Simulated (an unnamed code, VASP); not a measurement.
## Two plane-wave programs on Zn4SO3

```
CELL_PARAMETERS angstrom
4.82078 0.00000 0.00000
0.00000 4.82078 0.00000
0.00000 0.00000 4.82078
ATOMIC_POSITIONS crystal
Zn 0.77061 0.77061 0.77061
Zn 0.77061 0.22939 0.22939
Zn 0.22939 0.77061 0.22939
Zn 0.22939 0.22939 0.77061
S 0.50000 0.50000 0.50000
O 0.00000 0.00000 0.50000
O 0.00000 0.50000 0.00000
O 0.50000 0.00000 0.00000
```

Alike in both runs: functional PBE; k mesh 4 × 4 × 4; occupations gaussian, width 0.1 eV; no spin polarisation.

The unnamed code relaxed the structure, and its values are those at the end. VASP's run is a single point on that final structure, the one shown.

```csv
,VASP,unnamed code
version,VASP 6.6.1,unnamed code
potentials or method,"VASP PAW PBE potentials, release 64 (Zn, S, O)","scalar-relativistic, plane waves, PAW"
plane-wave cutoff (eV),520,420
valence electrons in the cell,72,72
```

```tsv
	VASP	unnamed code	unnamed code less VASP
gap on the k mesh at the Fermi level (eV)	0.42	0.43	+0.014
least direct gap on the mesh (eV)	0.42	0.43	+0.014
pressure (GPa)	0.5	0.0	-0.49
rms of the force components (eV/Å)	0.011	0.000	-0.0110
```

With one functional, cell and mesh, what is left measures potentials, basis and numerics.

Cost of the runs:

|  | unnamed code | VASP |
| --- | --- | --- |
| wall time | 30 s | not given |
| run on | 1 thread | 1 core |
| processor | Arm Neoverse V2 | Intel Xeon Platinum 8375C (Ice Lake) |
| launch command | `dft run input.yaml --threads 1 --pin off --max-ram 2048MiB --backend cpu --events-out ev --progress --plain --runs-dir out` | `mpirun -np 1 vasp_std > vasp.out` |

Each time is that of a single run on a host shared with other jobs, which can slow it. The unnamed code's time covers its whole relaxation, of 7 steps. The unnamed code was a development build.
